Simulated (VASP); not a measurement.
# ZnS: single point with PBEsol

The system is ZnS.

```
Zn S
1.0
     0.00000    2.75874    2.70465
     2.75874    0.00000    2.70465
     2.75874    2.75874    0.00000
Zn S
1 1
Direct
  0.00000 0.00000 0.00000
  0.75000 0.75000 0.75000
```

This cell differs from its parent crystal: equal xx and yy strain of +2 %.

```
Program                : VASP 6.6.1
Task                   : single point
Functional             : PBEsol
Potentials or basis    : VASP PAW PBE potentials, release 64 (Zn, S)
Cutoff                 : 500 eV
k mesh                 : 8 × 8 × 8
Occupations            : fermi-dirac, width 0.01 eV
Spin                   : no spin polarisation
Dipole correction      : no
Further INCAR settings : ALGO = Normal; EDIFF = 1e-06; NBANDS = 16
```

```json
{
  "Pressure": "-4.5 GPa",
  "Band gap on the k mesh": "1.75 eV"
}
```

Stress tensor (GPa, compression positive):
```
-4.81  0.00  0.00
 0.00 -4.81  0.00
 0.00  0.00 -3.97
```

Levels at points of the mesh, in eV from the valence-band top:
| k point | band 6 | band 7 | band 8 | band 9 | band 10 | band 11 | band 12 | band 13 |
| --- | --- | --- | --- | --- | --- | --- | --- | --- |
| (0.00, 0.00, 0.00) | -5.80 | -0.07 | -0.07 | 0.00 | 1.75 | 6.29 | 6.29 | 6.29 |
| (0.50, 0.00, 0.00) | -5.61 | -5.13 | -0.91 | -0.81 | 3.06 | 6.73 | 6.90 | 8.50 |
| (0.50, 0.50, 0.00) | -5.58 | -4.41 | -2.21 | -2.21 | 3.23 | 3.80 | 10.63 | 11.52 |
| (0.50, 0.00, 0.50) | -5.61 | -4.52 | -2.13 | -2.09 | 3.32 | 3.99 | 10.42 | 11.45 |

Wall time 56 s on 1 thread of Intel Xeon 8259CL, with other jobs on the host, peak memory 0.15 GiB.

Caveat: the cell differs from its parent crystal (equal xx and yy strain of +2 %); the cell stands under tension; the PAW data sets were made with another functional, which shifts forces and pressure a little.
